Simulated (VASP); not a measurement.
Crystal: Sn2Ge.

```
Ge Sn
1.0
     4.33288    0.00000    0.00000
    -2.16644    3.75238    0.00000
     0.00000    0.00000   10.61333
Ge Sn
2 4
Direct
  0.00000 0.00000 0.87500
  0.00000 0.00000 0.12500
  0.66667 0.33333 0.54167
  0.33333 0.66667 0.20833
  0.66667 0.33333 0.79167
  0.33333 0.66667 0.45833
```

| Quantity | Value |
| --- | --- |
| Program | VASP 6.6.1 |
| Task | relaxation of cell and atoms |
| Functional | PBE |
| Potentials or basis | VASP PAW PBE potentials, release 64 (Ge_d, Sn_d) |
| Cutoff | 600 eV |
| k mesh | 6 × 6 × 2 |
| Occupations | fermi-dirac, width 0.02 eV |
| Spin | no spin polarisation |

At the start: pressure 7.3 GPa; volume 28.76 Å³/atom.

Task: How do energy, volume and symmetry change on relaxing?

Result: Over 18 steps the energy falls by 132.9 meV/atom and the volume is 32.31 Å³/atom (+12.4 %); space group P-3m1 (No. 164, to 0.1 Å) before and after.

Step by step:
| step | energy change (eV) | largest force (eV/Å) | pressure (GPa) | volume (Å³) |
| --- | --- | --- | --- | --- |
| 1 | 0.0000 | 1.4637 | 7.31 | 172.56 |
| 2 | -0.5590 | 0.4419 | -2.17 | 207.45 |
| 3 | -0.6123 | 0.6218 | -0.56 | 198.14 |
| 4 | -0.6869 | 0.5733 | -0.43 | 196.83 |
| 5 | -0.7554 | 0.4209 | 0.19 | 193.45 |
| 6 | -0.7592 | 0.4595 | 0.00 | 194.19 |
| 7 | -0.7889 | 0.2952 | 0.18 | 193.14 |
| 8 | -0.7903 | 0.2453 | 0.13 | 193.33 |
| 9 | -0.7958 | 0.0988 | -0.07 | 194.11 |
| 10 | -0.7964 | 0.0382 | -0.15 | 194.48 |
| 11 | -0.7971 | 0.0080 | 0.07 | 193.43 |
| 12 | -0.7972 | 0.0125 | 0.03 | 193.59 |
| 13 | -0.7972 | 0.0111 | 0.05 | 193.55 |
| 14 | -0.7972 | 0.0120 | 0.04 | 193.57 |
| 15 | -0.7974 | 0.0113 | 0.04 | 193.65 |
| 16 | -0.7974 | 0.0148 | 0.03 | 193.69 |
| 17 | -0.7974 | 0.0095 | -0.03 | 194.00 |
| 18 | -0.7975 | 0.0036 | 0.00 | 193.87 |

Final structure:
```cif
data_structure
_symmetry_space_group_name_H-M 'P 1'
_symmetry_Int_Tables_number 1
_cell_length_a 4.5100
_cell_length_b 4.5100
_cell_length_c 11.0058
_cell_angle_alpha 90.000
_cell_angle_beta 90.000
_cell_angle_gamma 120.000
_cell_volume 193.87
loop_
_atom_site_label
_atom_site_type_symbol
_atom_site_fract_x
_atom_site_fract_y
_atom_site_fract_z
_atom_site_occupancy
Ge1 Ge 0.00000 0.00000 0.88598 1
Ge2 Ge 0.00000 0.00000 0.11402 1
Sn1 Sn 0.66667 0.33333 0.54914 1
Sn2 Sn 0.33333 0.66667 0.18945 1
Sn3 Sn 0.66667 0.33333 0.81055 1
Sn4 Sn 0.33333 0.66667 0.45086 1
```

The PBE cell relaxation behind this (6 atoms in its input) needed 24 min on one MPI rank of AMD EPYC 9R45 (Zen 5). Command: `mpirun -np 1 vasp_std > vasp.out`. The host was shared with other jobs.
